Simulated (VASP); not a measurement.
Here is a VASP 6.6.1 calculation.

File INCAR:

```
PREC = Accurate
ENCUT = 520
EDIFF = 1E-6
ISMEAR = 0
SIGMA = 0.02
LREAL = False
LASPH = True
NELM = 80
ALGO = Normal
ISIF = 2
LWAVE = False
LCHARG = False
GGA = PE
NBANDS = 36
```

KPOINTS

```
regular mesh
0
Gamma
  1 1 1
```

File POSCAR:

```
HgTe
1.0
    4.6554375016      0.0000000000      0.0000000000
   -2.3277187508      4.0317271421      0.0000000000
    0.0000000000      0.0000000000     10.4231886400
Hg Te
3 3
Direct
    0.3161415300      0.3161415300      0.0000000000
    0.0000000000      0.6838584700      0.6666666667
    0.6838584700      0.0000000000      0.3333333333
    0.4855709500      0.4855709500      0.5000000000
    0.0000000000      0.5144290500      0.1666666667
    0.5144290500      0.0000000000      0.8333333333
```

Potentials or basis: VASP PAW PBE potentials, release 64 (Hg, Te).

Run with:

```sh
$ cat potpaw_PBE.64/Hg/POTCAR potpaw_PBE.64/Te/POTCAR > POTCAR
$ mpirun -np 1 vasp_gam > vasp.out
```

(1) Predict the pressure.

(2) Predict the largest force.

Results:

(1) 18.5 GPa.

(2) 0.548 eV/Å.

Caveat: the k points lie up to 1.56 Å⁻¹ apart.

Timing: the PBE single point behind this (6 atoms in its input) took 22 s of wall time on one MPI rank of Intel Xeon 8259CL. The host was shared with other jobs, which can slow a run.
